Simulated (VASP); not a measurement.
# Si11N16 (a cell with a defect) in VASP: single point with PBE

Aim: the single point of Si11N16 (a cell with a defect) with PBE.

Program: VASP 6.6.1. These are calculated values, not measurements. Logs are shortened: lines on timing, memory, paths and dates and some standing lists are left out, and cuts for length are marked.

## Step 1: The cell of the first run

The cell holds a defect, 27 atoms: a = 7.663 Å, b = 7.663 Å, c = 5.852 Å, α = 90.00°, β = 90.00°, γ = 120.00°.

## Step 2: Single point, PBE, collinear spin

Input file INCAR:

```
SYSTEM = Si11N16
  PREC = Accurate
  ENCUT = 520
  EDIFF = 1E-6
  ISMEAR = -1
  SIGMA = 0.01
  LREAL = .FALSE.
  LASPH = .TRUE.
  NELM = 200
  ALGO = Normal
  ISIF = 2
  LWAVE = .FALSE.
  LCHARG = .FALSE.
  ISPIN = 2
  MAGMOM = 0 0 0 0 0 0 0 0 0 0 0 0 0.05 0.08 0 0 0.02 0 0.01 0.02 0.2 0.13 0.13 0 0.07 0 0.01
  LORBIT = 11
  NUPDOWN = 1.0
  GGA = PE
  NELECT = 127.0
  NBANDS = 85
  GGA_COMPAT = .FALSE.
```

Input file KPOINTS:

```
regular mesh
0
G
  1 1 1
  0 0 0
```

Input file POSCAR:

```
Si11N16
1.0
    7.6633883300      0.0000000000      0.0000000000
   -3.8316941700      6.6366889800      0.0000000000
    0.0000000000      0.0000000000      5.8522780000
Si N
11 16
Direct
    0.2176536312      0.8257992828      0.3801483798
    0.4114024007      0.2352516450      0.1249865437
    0.8207257866      0.5857905970      0.1256011762
    0.1846765787      0.4178298860      0.3729829649
    0.5913662040      0.7677882775      0.3738277642
    0.7775826065      0.1730379416      0.1252396076
    0.2186891807      0.8258164601      0.8720716958
    0.5077711165      0.3927824564      0.6248361749
    0.1846204449      0.4179308400      0.8777843431
    0.5919966752      0.7678857658      0.8760571524
    0.7771634468      0.1844907911      0.6252488347
    0.3348472025      0.6763969222      0.3598950699
    0.6664769591      0.3232031826      0.1253951026
    0.9727555471      0.6498815920      0.3501147758
    0.2924062107      0.9776052516      0.1259678710
    0.6764088953      0.7095816926      0.1249703107
    0.3611818051      0.3349469904      0.3714141741
    0.0408729130      0.3166048622      0.1255347063
    0.7186805798      0.0327425318      0.3778285994
    0.3357809251      0.6764709049      0.8910340555
    0.6734472315      0.3228844996      0.6259014011
    0.9744910421      0.6481055558      0.9028962739
    0.2675874301      0.9407221009      0.6261478009
    0.6190950998      0.6673280929      0.6248896584
    0.3605056815      0.3342098758      0.8785442182
    0.0476006379      0.3303930630      0.6252317474
    0.7193070811      0.0328401709      0.8725609071
```

Potentials or basis: VASP PAW PBE potentials, release 64 (Si, N).

Run with:

```sh
> cat potpaw_PBE.64/Si/POTCAR potpaw_PBE.64/N/POTCAR > POTCAR
> mpirun -np 1 vasp_gam > vasp.out
```

OUTCAR:

```text
SYSTEM = Si11N16
   PREC = Accurate
   ENCUT = 520
   EDIFF = 1E-6
   ISMEAR = -1
   LREAL = .FALSE.
   LASPH = .TRUE.
   NELM = 200
   ISIF = 2
   ISPIN = 2
   LORBIT = 11
   NUPDOWN = 1.0
   GGA = PE
   NELECT = 127.0

 ion  position               nearest neighbor table
   1  0.218  0.826  0.380-  23 1.63  14 1.69  12 1.78  15 1.80   7 2.88   7 2.97   4 3.01   3 3.04
                             2 3.10   5 3.11
   2  0.411  0.235  0.125-  15 1.71  13 1.72  25 1.76  17 1.76   3 2.94   6 3.07   9 3.08   4 3.08
                             7 3.10   1 3.10   8 3.11   8 3.11
   3  0.821  0.586  0.126-  22 1.66  14 1.66  13 1.75  16 1.78   2 2.94   6 3.01   1 3.04   7 3.05
                             5 3.10  10 3.10
   4  0.185  0.418  0.373-  12 1.73  26 1.74  18 1.75  17 1.76   9 2.90   5 2.92   9 2.95   8 2.97
                             1 3.01   6 3.08   2 3.08  11 3.09
   5  0.591  0.768  0.374-  24 1.72  12 1.73  16 1.74  19 1.76  10 2.91   4 2.92  10 2.94   8 3.00
                             6 3.06   3 3.10   1 3.11  11 3.14
   6  0.778  0.173  0.125-  13 1.74  19 1.75  27 1.75  18 1.75  11 2.93  11 2.93   3 3.01   5 3.06
                            10 3.06   2 3.07   9 3.08   4 3.08
   7  0.219  0.826  0.872-  23 1.63  22 1.69  20 1.78  15 1.80   1 2.88   1 2.97   9 3.00   3 3.05
                             2 3.10  10 3.11
   8  0.508  0.393  0.625-  21 1.61  17 1.78  25 1.78  24 1.83   4 2.97   9 2.97  10 3.00   5 3.00
                             2 3.11   2 3.11
   9  0.185  0.418  0.878-  20 1.73  26 1.74  18 1.75  25 1.76   4 2.90  10 2.93   4 2.95   8 2.97
[... 7 lines left out ...]
  14  0.973  0.650  0.350-   3 1.66   1 1.69
  15  0.292  0.978  0.126-   2 1.71   7 1.80   1 1.80
  16  0.676  0.710  0.125-  10 1.74   5 1.74   3 1.78
  17  0.361  0.335  0.371-   4 1.76   2 1.76   8 1.78
  18  0.041  0.317  0.126-   4 1.75   6 1.75   9 1.75
  19  0.719  0.033  0.378-   6 1.75   5 1.76  11 1.77
  20  0.336  0.676  0.891-  10 1.73   9 1.73   7 1.78
  21  0.673  0.323  0.626-   8 1.61  11 1.61
  22  0.974  0.648  0.903-   3 1.66   7 1.69
  23  0.268  0.941  0.626-   7 1.63   1 1.63
  24  0.619  0.667  0.625-  10 1.72   5 1.72   8 1.83
  25  0.361  0.334  0.879-   9 1.76   2 1.76   8 1.78
  26  0.048  0.330  0.625-   4 1.74   9 1.74  11 1.80
  27  0.719  0.033  0.873-   6 1.75  10 1.76  11 1.77

  LATTYP: Found a hexagonal cell.
 ALAT       =     7.6633883300
 C/A-ratio  =     0.7636671597

  Lattice vectors:

 A1 = (   7.6633883300,   0.0000000000,   0.0000000000)
 A2 = (  -3.8316941700,   6.6366889800,   0.0000000000)
 A3 = (   0.0000000000,   0.0000000000,   5.8522780000)

Analysis of symmetry for initial positions (statically):
=====================================================================
 Subroutine PRICEL returns:
 Original cell was already a primitive cell.

 Routine SETGRP: Setting up the symmetry group for a
 hexagonal supercell.

 Subroutine GETGRP returns: Found  1 space group operations
 (whereof  1 operations were pure point group operations)
 out of a pool of 24 trial point group operations.

The static configuration has the point symmetry C_1 .

Analysis of symmetry for dynamics (positions and initial velocities):
=====================================================================
 Subroutine PRICEL returns:
 Original cell was already a primitive cell.

 Routine SETGRP: Setting up the symmetry group for a
 hexagonal supercell.

 Subroutine GETGRP returns: Found  1 space group operations
 (whereof  1 operations were pure point group operations)
 out of a pool of 24 trial point group operations.

The dynamic configuration has the point symmetry C_1 .

Analysis of structural, dynamic, and magnetic symmetry:
=====================================================================
 Subroutine PRICEL returns:
 Original cell was already a primitive cell.

 Routine SETGRP: Setting up the symmetry group for a
 hexagonal supercell.

 Subroutine GETGRP returns: Found  1 space group operations
 (whereof  1 operations were pure point group operations)
 out of a pool of 24 trial point group operations.

The overall configuration has the point symmetry C_1 .

 Subroutine INISYM returns: Found  1 space group operations
 (whereof  1 operations are pure point group operations),
 and found     1 'primitive' translations

----------------------------------------------------------------------------------------

                                     Primitive cell

  volume of cell :     297.6441
[... 105 lines left out ...]
 SYSTEM =  Si11N16
   PREC   = accura    normal or accurate (medium, high low for compatibility)
   ISTART =      0    job   : 0-new  1-cont  2-samecut
   ICHARG =      2    charge: 1-file 2-atom 10-const
   ISPIN  =      2    spin polarized calculation?
   LNONCOLLINEAR =      F non collinear calculations
   LSORBIT =      F    spin-orbit coupling
   LASPH  =      T    aspherical Exc in radial PAW
   ENCUT  =  520.0 eV  38.22 Ry    6.18 a.u.  14.25 14.25 10.88*2*pi/ulx,y,z
   NELM   =    200;   NELMIN=  2; NELMDL= -5     # of ELM steps
   EDIFF  = 0.1E-05   stopping-criterion for ELM
   LREAL  =      F    real-space projection
   EDIFFG = 0.1E-04   stopping-criterion for IOM
   NSW    =      0    number of steps for IOM
   IBRION =     -1    ionic relax: 0-MD 1-quasi-New 2-CG
   NFREE  =      0    steps in history (QN), initial steepest desc. (CG)
   ISIF   =      2    stress and relaxation
   ISYM   =      2    0-nonsym 1-usesym 2-fastsym
   POTIM  = 0.5000    time-step for ionic-motion
   TEBEG  =    0.0;   TEEND  =   0.0 temperature during run
   PSTRESS=    0.0 pullay stress
   NELECT =     127.0000    total number of electrons
   NUPDOWN=       1.0000    fix difference up-down
   EMIN   =  10.00;   EMAX   =-10.00  energy-range for DOS
   EFERMI =   0.00;   METHOD = LEGACY
   ISMEAR =    -1;   SIGMA  =   0.01  broadening in eV -4-tet -1-fermi 0-gaus
   EFERMI_NEDOS =   21; number of points for ismear=-14 and -15
   IALGO  =     38    algorithm
   IMIX   =      4    mixing-type and parameters
     AMIX     =   0.40;   BMIX     =  1.00
     AMIX_MAG =   1.60;   BMIX_MAG =  1.00
  volume/ion in A,a.u.               =      11.02        74.39
  Fermi-wavevector in a.u.,A,eV,Ry     =   1.232472  2.329034 20.667069  1.518987
  Thomas-Fermi vector in A             =   2.367241
   LORBIT       =     11    0 simple, 1 ext, 2 COOP (PROOUT), +10 PAW based schemes
   GGA     = PE    functional components
   LHFCALC =     F    Hartree Fock is set to
   AEXX    =    0.0000 exact exchange contribution
   IVDW    =     0    specifies the selected vdW correction
   LEPSILON=     F    determine dielectric tensor
   LRPA    =     F    only Hartree local field effects (RPA)
 spin polarized calculation
  energy-cutoff  :      520.00
  volume of cell :      297.64
 maximum number of plane-waves:      3980
 NGX is ok and might be reduce to    60
   NGX = 29   NGY = 29   NGZ = 21

 number of electron     126.9999990 magnetization       0.9999992

 Free energy of the ion-electron system (eV)
  ---------------------------------------------------
  ext. energy  EPLUGINS =         0.00000000
  ---------------------------------------------------
  free energy    TOTEN  =      -190.55608541 eV

  energy without entropy =     -190.55608541  energy(sigma->0) =     -190.55608541

 E-fermi :   6.4984     XC(G=0): -10.5771

 val. band max:        6.2346194794   @ k =   0.0000   0.0000   0.0000
 cond. band min:       7.1029526838   @ k =   0.0000   0.0000   0.0000
 fundamental gap:      0.8683332044
 Fermi energy:         6.4984145766

 spin component 1

 k-point     1 :       0.0000    0.0000    0.0000
  band No.  band energies     occupation
      1     -12.4109      1.00000
      2     -10.8876      1.00000
      3     -10.8462      1.00000
      4     -10.4173      1.00000
      5     -10.1627      1.00000
      6     -10.0546      1.00000
[... 67 lines left out ...]
     74      11.9591      0.00000
     75      12.6211      0.00000
 Fermi energy:         6.4984145766

 spin component 2

 k-point     1 :       0.0000    0.0000    0.0000
  band No.  band energies     occupation
      1     -12.4010      1.00000
      2     -10.8861      1.00000
      3     -10.8421      1.00000
      4     -10.3756      1.00000
      5     -10.1011      1.00000
      6     -10.0430      1.00000
[... 67 lines left out ...]
     74      11.9641      0.00000
     75      12.6312      0.00000
 [bands above 75 left out]

------------------------ aborting loop because EDIFF is reached ----------------------------------------

  FORCE on cell =-STRESS in cart. coord.  units (eV):
  Direction    XX          YY          ZZ          XY          YZ          ZX
  --------------------------------------------------------------------------------------
  -------------------------------------------------------------------------------------
  Total       33.6812475     29.7715357     48.7272005      5.7272343     -0.0742745      0.1116916
  in kB      181.3015446    160.2561012    262.2918497     30.8289181     -0.3998094      0.6012205
  external PRESSURE =     201.2831652 kB  Pullay stress =       0.0000000 kB

 VOLUME and BASIS-vectors are now :
 -----------------------------------------------------------------------------
  energy-cutoff  :      520.00
  volume of cell :      297.64
      direct lattice vectors                 reciprocal lattice vectors
     7.663388330  0.000000000  0.000000000     0.130490582  0.075338772  0.000000000
    -3.831694170  6.636688980  0.000000000     0.000000000  0.150677545  0.000000000
     0.000000000  0.000000000  5.852278000     0.000000000  0.000000000  0.170873632

 POSITION                                       TOTAL-FORCE (eV/Angst)
 -----------------------------------------------------------------------------------
     -1.49625      5.48057      2.22473         0.041429      0.013871     -0.018327
      2.25132      1.56129      0.73146         0.004710      0.025137      0.010286
      4.04497      3.88771      0.73505        -0.012568     -0.010891      0.009035
     -0.18575      2.77301      2.18280        -0.029953     -0.013071     -0.006063
      1.58994      5.09557      2.18774         0.023145      0.003371      0.014851
      5.29589      1.14840      0.73294         0.003411     -0.002658      0.000612
[... 19 lines left out ...]
     -0.90118      2.19272      3.65903        -0.010924      0.004504      0.003548
      5.38650      0.21795      5.10647        -0.006104     -0.007973     -0.003865
 -----------------------------------------------------------------------------------
    total drift:                                0.000789     -0.000177     -0.000219

  FREE ENERGIE OF THE ION-ELECTRON SYSTEM (eV)
  ---------------------------------------------------
  free  energy   TOTEN  =      -190.5560854123 eV

  energy  without entropy=     -190.5560854123  energy(sigma->0) =     -190.55608541

 total charge

# of ion       s       p       d       tot
------------------------------------------
    1        0.676   1.037   0.000   1.713
    2        0.677   0.986   0.000   1.662
    3        0.700   1.039   0.000   1.739
    4        0.674   0.989   0.000   1.664
    5        0.676   0.998   0.000   1.674
    6        0.670   0.976   0.000   1.647
[... 19 lines left out ...]
   26        1.204   2.749   0.000   3.953
   27        1.204   2.751   0.000   3.956
--------------------------------------------------
tot         26.923  54.810   0.000  81.733

 magnetization (x)

# of ion       s       p       d       tot
------------------------------------------
    1       -0.000  -0.001   0.000  -0.001
    2       -0.000  -0.000   0.000  -0.001
    3       -0.004  -0.005   0.000  -0.009
    4       -0.000  -0.000   0.000  -0.000
    5        0.001  -0.000   0.000   0.000
    6       -0.000  -0.000   0.000  -0.000
[... 19 lines left out ...]
   26       -0.000  -0.001   0.000  -0.001
   27        0.000   0.001   0.000   0.001
--------------------------------------------------
tot          0.020   0.696   0.000   0.716
```

It took 2.1 min on 1 thread of Intel Xeon (Emerald Rapids), shared host; peak memory 0.52 GiB.

What came out:

| Item | Value |
| --- | --- |
| Free energy | -190.5561 eV |
| Largest force | 0.110 eV/Å |
| Net moment | 1.00 μB per cell |
| Site moments | Si -0.00, -0.01, +0.00 (each value once); N +0.01, +0.00, +0.33, -0.00, +0.05 (each value once) μB |
| Valence electrons inside the program's atomic spheres | Si 1.71, 1.66, 1.74, 1.67, 1.65, 1.72, 1.68 (each value once); N 3.99, 3.87, 3.95, 3.96, 3.97, 3.98 (each value once) |

Forces in eV/Å, atoms in the order of the input:
```
Si   0.041  0.014 -0.018
Si   0.005  0.025  0.010
Si  -0.013 -0.011  0.009
Si  -0.030 -0.013 -0.006
Si   0.023  0.003  0.015
Si   0.003 -0.003  0.001
Si   0.019  0.002  0.006
Si  -0.064 -0.073  0.053
Si  -0.033 -0.010  0.000
Si   0.012  0.010 -0.004
Si  -0.008 -0.002  0.000
N    0.000  0.015 -0.006
N   -0.013  0.029  0.002
N    0.045  0.030 -0.028
N    0.031 -0.021 -0.011
N    0.012 -0.023  0.004
N   -0.013 -0.025 -0.004
N   -0.007  0.007 -0.007
N    0.002 -0.007  0.006
N   -0.013  0.011  0.005
N    0.000  0.023 -0.017
N    0.002  0.030  0.003
N    0.027  0.011 -0.008
N   -0.019 -0.021  0.002
N    0.006  0.000 -0.007
N   -0.011  0.005  0.004
N   -0.006 -0.008 -0.004
```

Caveat: the k points lie up to 1.07 Å⁻¹ apart, too coarse for converged energies, forces and pressures; the cell carries a net charge on a neutralising background, which shifts energy and pressure; the cell is charged against a uniform background, so pressure and absolute levels hang on convention; the total moment is fixed, so each spin has its own Fermi level and the state may be an excited one.
